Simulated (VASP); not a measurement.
MoSe2, 6 atoms in the cell. It takes space group P6_3/mmc (No. 194, hexagonal). The conventional cell has a = 3.248 Å, b = 3.248 Å, c = 12.742 Å, α = 90.00°, β = 90.00°, γ = 120.00°. Mo (site symmetry -6m2) has 6 Se at 2.50 Å and 6 Mo at 3.25 Å within 3.3 Å. Within 3.4 Å of Se (site symmetry 3m) lie 3 Mo at 2.50 Å and 7 Se at 3.25 to 3.31 Å. 

```yaml
Program: VASP 6.6.1
Task: single point
Functional: LDA
Potentials_or_basis: VASP PAW LDA potentials, release 64 (Mo_sv, Se)
Cutoff: 500 eV
k_mesh: 15 × 15 × 4
Occupations: gaussian, width 0.02 eV
Spin: no spin polarisation
Dipole_correction: no
Further_INCAR_settings: ALGO = Normal; EDIFF = 1e-06; NBANDS = 35
```

Potentials or basis: VASP PAW LDA potentials, release 64 (Mo_sv, Se).

Launch:

```sh
$ cat potpaw_LDA.64/Mo_sv/POTCAR potpaw_LDA.64/Se/POTCAR > POTCAR
$ mpirun -np 1 vasp_std > vasp.out
```

Hardware: 1 thread of Oxide Virtual Turin-like Processor, on a shared host.

Problem. How long does it take, and how much memory?

Solution. It took 6 min on 1 thread of Oxide Virtual Turin-like Processor (shared host), peak memory 0.32 GiB. Counts: scf iterations 14, k points 81.
